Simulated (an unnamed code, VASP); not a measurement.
**AsH3 in VASP and in the unnamed code**

```xyz
4
Lattice="3.9502 0.0000 0.0000 0.0000 3.9502 0.0000 0.0000 0.0000 3.9502" Properties=species:S:1:pos:R:3 pbc="T T T"
H     0.0000    1.9751    1.9751
H     1.9751    0.0000    1.9751
H     1.9751    1.9751    0.0000
As    0.0000    0.0000    0.0000
```

Alike in both runs: task relaxation of cell and atoms; functional PBE; k mesh 4 × 4 × 4; occupations gaussian, width 0.1 eV; no spin polarisation.

|  | VASP | unnamed code |
| --- | --- | --- |
| version | VASP 6.6.1 | unnamed code |
| potentials or method | VASP PAW PBE potentials, release 64 (H, As) | scalar-relativistic, plane waves, PAW |
| plane-wave cutoff (eV) | 500 | 420 |
| valence electrons in the cell | 8 | 18 |

|  | VASP | unnamed code | unnamed code less VASP |
| --- | --- | --- | --- |
| gap on the k mesh at the Fermi level, each at its own relaxed structure (eV) | none | none | - |
| relaxed volume (Å³/atom) | 7.11 | 7.08 | -0.027 |
| relaxed length of the cell vector where the two differ most in proportion (Å) | 3.052 | 3.048 | -0.0039 |

A gap of «none» marks a metal or a gap that the smearing closes. VASP's potentials hold 8 valence electrons a cell and the unnamed code's 18, so a difference there can come from the potentials and not from the codes.

The k mesh is coarse, so the values compare programs but aren't converged. Noted on VASP's run: the volume moved by over 15 %.

How long it took:

- unnamed code: 5.1 s of wall time on 1 thread of an Intel Xeon Platinum 8488C (Sapphire Rapids), started by `dft run input.yaml --threads 1 --pin off --max-ram 2560MiB --backend cpu --events-out ev --progress --plain --runs-dir out`.

Each run was timed once on a shared host, so it is rough. The unnamed code's time covers its whole relaxation, of 9 steps. The unnamed code was a development build. These times show the scale of the cost.
